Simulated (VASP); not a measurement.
# InP3 (R-3m) in VASP: further runs

Runs on InP3. Level: LDA. Tasks: single point.

Everything below comes from runs of VASP 6.6.1. Logs are shortened: lines on timing, memory, paths and dates and some standing lists are left out, and cuts for length are marked.

**1. The cell of the first run**

Symmetry: R-3m, No. 166, trigonal system. Conventional cell: a = 7.381 Å, b = 7.381 Å, c = 9.714 Å, α = 90.00°, β = 90.00°, γ = 120.00°. Within 3.4 Å of In (site symmetry 3m) lie 6 P at 2.61 to 2.85 Å. P (site symmetry m) has 2 P at 2.20 Å and 2 In at 2.61 to 2.85 Å within 2.9 Å.

**2. Single point, LDA**

Contents of INCAR:

```
ALGO = Normal
EDIFF = 1E-6
ENCUT = 500
GGA = CA
GGA_COMPAT = F
ISIF = 2
ISMEAR = 0
LASPH = T
LCHARG = T
LELF = T
LREAL = F
LVHAR = T
LWAVE = F
NBANDS = 38
NELM = 120
PREC = Accurate
SIGMA = 0.1
```

Contents of KPOINTS:

```
k-points
0
Gamma
  9 9 9
```

Contents of POSCAR:

```
InP3
1.0
    3.6903573630      2.1306288169      3.2380850011
   -3.6903573630      2.1306288169      3.2380850011
    0.0000000000     -4.2612576339      3.2380850011
In P
2 6
Direct
    0.2746269996      0.2746269996      0.2746269996
    0.7253730004      0.7253730004      0.7253730004
    0.7938990723      0.2415343362      0.7938990723
    0.7938990723      0.7938990723      0.2415343362
    0.2415343362      0.7938990723      0.7938990723
    0.2061009277      0.7584656638      0.2061009277
    0.7584656638      0.2061009277      0.2061009277
    0.2061009277      0.2061009277      0.7584656638
```

Potentials or basis: VASP PAW LDA potentials, release 64 (In_d, P).

Started as:

```console
> cat potpaw_LDA.64/In_d/POTCAR potpaw_LDA.64/P/POTCAR > POTCAR
> mpirun -np 1 vasp_std > vasp.out
```

OUTCAR:

```text
EDIFF = 1E-6
   ENCUT = 500
   GGA = CA
   ISIF = 2
   ISMEAR = 0
   LASPH = T
   LREAL = F
   NELM = 120
   PREC = Accurate

 ion  position               nearest neighbor table
   1  0.275  0.275  0.275-   6 2.61   7 2.61   8 2.61   6 2.85   7 2.85   8 2.85
   2  0.725  0.725  0.725-   3 2.61   5 2.61   4 2.61   3 2.85   5 2.85   4 2.85
   3  0.794  0.242  0.794-   8 2.20   7 2.20   2 2.61   2 2.85
   4  0.794  0.794  0.242-   6 2.20   7 2.20   2 2.61   2 2.85
   5  0.242  0.794  0.794-   8 2.20   6 2.20   2 2.61   2 2.85
   6  0.206  0.758  0.206-   4 2.20   5 2.20   1 2.61   1 2.85
   7  0.758  0.206  0.206-   4 2.20   3 2.20   1 2.61   1 2.85
   8  0.206  0.206  0.758-   3 2.20   5 2.20   1 2.61   1 2.85

  LATTYP: Found a trigonal (rhomboedric) cell.
 ALAT       =     5.3519632936
 COS(alpha) =     0.0490874236

  Lattice vectors:

 A1 = (   3.6903573630,   2.1306288169,   3.2380850011)
 A2 = (  -3.6903573630,   2.1306288169,   3.2380850011)
 A3 = (   0.0000000000,  -4.2612576339,   3.2380850011)

Analysis of symmetry for initial positions (statically):
=====================================================================
 Subroutine PRICEL returns:
 Original cell was already a primitive cell.

 Routine SETGRP: Setting up the symmetry group for a
 trigonal (rhombohedral) supercell.

 Subroutine GETGRP returns: Found 12 space group operations
 (whereof 12 operations were pure point group operations)
 out of a pool of 12 trial point group operations.

The static configuration has the point symmetry D_3d.

Analysis of symmetry for dynamics (positions and initial velocities):
=====================================================================
 Subroutine PRICEL returns:
 Original cell was already a primitive cell.

 Routine SETGRP: Setting up the symmetry group for a
 trigonal (rhombohedral) supercell.

 Subroutine GETGRP returns: Found 12 space group operations
 (whereof 12 operations were pure point group operations)
 out of a pool of 12 trial point group operations.

The dynamic configuration has the point symmetry D_3d.

 Subroutine INISYM returns: Found 12 space group operations
 (whereof 12 operations are pure point group operations),
 and found     1 'primitive' translations

----------------------------------------------------------------------------------------

                                     Primitive cell

  volume of cell :     152.7621

[... 106 lines left out ...]
   ISIF   =      2    stress and relaxation
   ISYM   =      2    0-nonsym 1-usesym 2-fastsym
   POTIM  = 0.5000    time-step for ionic-motion
   TEBEG  =    0.0;   TEEND  =   0.0 temperature during run
   PSTRESS=    0.0 pullay stress
   NELECT =      56.0000    total number of electrons
   NUPDOWN=      -1.0000    fix difference up-down
   EMIN   =  10.00;   EMAX   =-10.00  energy-range for DOS
   EFERMI =   0.00;   METHOD = LEGACY
   ISMEAR =     0;   SIGMA  =   0.10  broadening in eV -4-tet -1-fermi 0-gaus
   EFERMI_NEDOS =   21; number of points for ismear=-14 and -15
   IALGO  =     38    algorithm
   IMIX   =      4    mixing-type and parameters
     AMIX     =   0.40;   BMIX     =  1.00
     AMIX_MAG =   1.60;   BMIX_MAG =  1.00
  volume/ion in A,a.u.               =      19.10       128.86
  Fermi-wavevector in a.u.,A,eV,Ry     =   1.171653  2.214103 18.677674  1.372770
  Thomas-Fermi vector in A             =   2.308093
   LORBIT       =      0    0 simple, 1 ext, 2 COOP (PROOUT), +10 PAW based schemes
   GGA     = CA    functional components
   LHFCALC =     F    Hartree Fock is set to
   AEXX    =    0.0000 exact exchange contribution
   IVDW    =     0    specifies the selected vdW correction
   LEPSILON=     F    determine dielectric tensor
   LRPA    =     F    only Hartree local field effects (RPA)
 non-spin polarized calculation
 Gauss-broadening in eV      SIGMA  =   0.10
  energy-cutoff  :      500.00
  volume of cell :      152.76
 maximum number of plane-waves:      3903
   NGX = 19   NGY = 19   NGZ = 19

 number of electron      56.0000044 magnetization

 Free energy of the ion-electron system (eV)
  ---------------------------------------------------
  ext. energy  EPLUGINS =         0.00000000
  ---------------------------------------------------
  free energy    TOTEN  =       -43.45570019 eV

  energy without entropy =      -43.44847779  energy(sigma->0) =      -43.45208899

 E-fermi :   7.1186     XC(G=0): -10.5850

 val. band max:        7.1116276333   @ k =   0.2222   0.1111  -0.0000
 cond. band min:       7.1313084393   @ k =   0.4444   0.4444   0.1111
 fundamental gap:      0.0196808060
 Fermi energy:         7.1186429521

 k-point     1 :       0.0000    0.0000    0.0000
  band No.  band energies     occupation
      1      -7.4452      2.00000
      2      -7.4452      2.00000
      3      -7.2901      2.00000
      4      -7.2901      2.00000
      5      -7.2888      2.00000
      6      -7.1939      2.00000
[... 973 lines left out ...]
     37      12.2215      0.00000
     38      12.4173      0.00000

 [... further k-points ...]

------------------------ aborting loop because EDIFF is reached ----------------------------------------

  FORCE on cell =-STRESS in cart. coord.  units (eV):
  Direction    XX          YY          ZZ          XY          YZ          ZX
  --------------------------------------------------------------------------------------
  -------------------------------------------------------------------------------------
  Total       -0.0970719     -0.0970719     -0.0944824      0.0000000      0.0000000      0.0000000
  in kB       -1.0180956     -1.0180956     -0.9909360      0.0000000      0.0000000      0.0000000
  external PRESSURE =      -1.0090424 kB  Pullay stress =       0.0000000 kB

 VOLUME and BASIS-vectors are now :
 -----------------------------------------------------------------------------
  energy-cutoff  :      500.00
  volume of cell :      152.76
      direct lattice vectors                 reciprocal lattice vectors
     3.690357363  2.130628817  3.238085001     0.135488233  0.078224168  0.102941502
    -3.690357363  2.130628817  3.238085001    -0.135488233  0.078224168  0.102941502
     0.000000000 -4.261257634  3.238085001     0.000000000 -0.156448336  0.102941502

 POSITION                                       TOTAL-FORCE (eV/Angst)
 -----------------------------------------------------------------------------------
      0.00000     -0.00000      2.66780         0.000000     -0.000000      0.007560
      0.00000     -0.00000      7.04646         0.000000      0.000000     -0.007560
      2.03842     -1.17688      5.92353         0.020023     -0.011560      0.036164
      0.00000      2.35377      5.92353         0.000000      0.023120      0.036164
     -2.03842     -1.17688      5.92353        -0.020023     -0.011560      0.036164
     -2.03842      1.17688      3.79072        -0.020023      0.011560     -0.036164
      2.03842      1.17688      3.79072         0.020023      0.011560     -0.036164
      0.00000     -2.35377      3.79072         0.000000     -0.023120     -0.036164
 -----------------------------------------------------------------------------------
    total drift:                                0.000000      0.000000     -0.000000

  FREE ENERGIE OF THE ION-ELECTRON SYSTEM (eV)
  ---------------------------------------------------
  free  energy   TOTEN  =       -43.4557001880 eV

  energy  without entropy=      -43.4484777874  energy(sigma->0) =      -43.45208899
```

OSZICAR:

```text
N       E                     dE             d eps       ncg     rms          rms(c)
DAV:   1     0.472558811935E+03    0.47256E+03   -0.23828E+04  6460   0.155E+03
DAV:   2     0.215644727572E+02   -0.45099E+03   -0.43280E+03  6554   0.395E+02
DAV:   3    -0.409095542159E+02   -0.62474E+02   -0.60301E+02  8118   0.149E+02
DAV:   4    -0.442127285934E+02   -0.33032E+01   -0.32737E+01  8312   0.323E+01
DAV:   5    -0.443489917342E+02   -0.13626E+00   -0.13614E+00  9874   0.705E+00    0.135E+01
DAV:   6    -0.435696864225E+02    0.77931E+00   -0.13866E+00  9428   0.166E+01    0.790E+00
DAV:   7    -0.434670471090E+02    0.10264E+00   -0.70614E-01  9906   0.584E+00    0.169E+00
DAV:   8    -0.434560707037E+02    0.10976E-01   -0.11686E-01  9908   0.326E+00    0.129E+00
DAV:   9    -0.434558169967E+02    0.25371E-03   -0.78559E-03  9374   0.669E-01    0.436E-01
DAV:  10    -0.434557141488E+02    0.10285E-03   -0.95024E-04 10444   0.253E-01    0.227E-01
DAV:  11    -0.434557131750E+02    0.97389E-06   -0.22125E-04  9560   0.103E-01    0.112E-01
DAV:  12    -0.434556994973E+02    0.13678E-04   -0.49995E-05  8816   0.396E-02    0.438E-02
DAV:  13    -0.434557001880E+02   -0.69069E-06   -0.74479E-06  8330   0.123E-02
   1 F= -.43455700E+02 E0= -.43452089E+02  d E =-.722240E-02
```

Run time: 12 min. Hardware: 1 thread of Oxide Virtual Turin-like, shared host; peak memory 0.41 GiB.

Results:

```
Free energy            : -43.4557 eV
Pressure               : -0.1 GPa
Largest force          : 0.043 eV/Å
Band gap on the k mesh : zero (bands 28 and 29 overlap by 0.83 eV)
```

Forces in eV/Å, atoms in the order of the input:
```
In   0.000  0.000  0.008
In   0.000  0.000 -0.008
P    0.020 -0.012  0.036
P    0.000  0.023  0.036
P   -0.020 -0.012  0.036
P   -0.020  0.012 -0.036
P    0.020  0.012 -0.036
P    0.000 -0.023 -0.036
```

Levels at points of the mesh, in eV from the Fermi level:
| k point | band 24 | band 25 | band 26 | band 27 | band 28 | band 29 | band 30 | band 31 | band 32 | band 33 |
| --- | --- | --- | --- | --- | --- | --- | --- | --- | --- | --- |
| (0.00, 0.00, 0.00) | -2.36 | -2.36 | -2.14 | -0.76 | -0.76 | -0.22 | -0.14 | 1.91 | 2.25 | 2.25 |

Caveat: spin-orbit coupling is left out, which moves the levels of the heavy elements.

**3. Single point, LDA**

Contents of INCAR:

```
PREC = Accurate ; ENCUT = 500
EDIFF = 1E-6 ; ISMEAR = 0
SIGMA = 0.15 ; LREAL = F
LASPH = T ; NELM = 120
ALGO = Normal ; ISIF = 2
LWAVE = F ; LCHARG = F
GGA = CA ; NBANDS = 38
GGA_COMPAT = F
```

Contents of KPOINTS:

```
regular mesh
0
Gamma
  9 9 9
```

POSCAR is that of step 2.

Potentials or basis: VASP PAW LDA potentials, release 64 (In_d, P).

Started as:

```console
> cat potpaw_LDA.64/In_d/POTCAR potpaw_LDA.64/P/POTCAR > POTCAR
> mpirun -np 1 vasp_std > vasp.out
```

Wall time 7.6 min (1 thread of Oxide Virtual Turin-like, shared host); peak memory 0.41 GiB.

The run converged. Its results:

```yaml
Free_energy: -43.4599 eV
Pressure: -0.1 GPa
Largest_force: 0.040 eV/Å
Band_gap_on_the_k_mesh: zero (bands 28 and 29 overlap by 0.83 eV)
```

Forces on the atoms (eV/Å):
```
In   0.000  0.000  0.002
In   0.000  0.000 -0.002
P    0.021 -0.012  0.031
P    0.000  0.024  0.031
P   -0.021 -0.012  0.031
P   -0.021  0.012 -0.031
P    0.021  0.012 -0.031
P    0.000 -0.024 -0.031
```

Levels at points of the mesh, in eV from the Fermi level:
```
           k point  band 25  band 26  band 27  band 28  band 29  band 30  band 31  band 32
(0.00, 0.00, 0.00)    -2.37    -2.15    -0.77    -0.77    -0.23    -0.15     1.90     2.24
```

Caveat: spin-orbit coupling is left out, which moves the levels of the heavy elements.
